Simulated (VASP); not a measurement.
A run of VASP 6.6.1:

The input INCAR:

```
PREC     = Accurate       # precision mode
ENCUT    = 520            # plane-wave cutoff, eV
EDIFF    = 1E-6           # SCF threshold, eV
ISMEAR   = 0              # smearing method
SIGMA    = 0.15           # smearing width, eV
LREAL    = False          # projectors in reciprocal space
LASPH    = True           # aspherical terms in the spheres
NELM     = 80             # most SCF steps
ALGO     = Fast           # electronic algorithm
ISIF     = 2              # what is computed and relaxed
LWAVE    = False          # write WAVECAR
LCHARG   = False          # write CHGCAR
GGA      = PS             # functional
NBANDS   = 18             # bands
```

The input KPOINTS:

```
Automatic mesh
0
Gamma
  30 30 14
```

Contents of POSCAR:

```
Cu
1.0
    2.5205910253      0.0000000000      0.0000000000
   -1.2602955127      2.1828958605      0.0191003388
    0.0000000000      0.0360195786      4.1165232668
Cu
2
Direct
    0.3333333333      0.6666666667      0.2500000000
    0.6666666667      0.3333333333      0.7500000000
```

Potentials or basis: VASP PAW PBE potentials, release 64 (Cu).

Run with:

```sh
$ cat potpaw_PBE.64/Cu/POTCAR > POTCAR
$ mpirun -np 1 vasp_std > vasp.out
```

Hardware: 1 thread of Intel(R) Xeon(R) Platinum 8488C (Sapphire Rapids), on a shared host.

How long does it take, and how much memory?

Run time: 15 min on 1 thread of Intel(R) Xeon(R) Platinum 8488C (Sapphire Rapids), with other jobs on the host, peak memory 1.1 GiB. Counts: scf iterations 14, k points 3272.
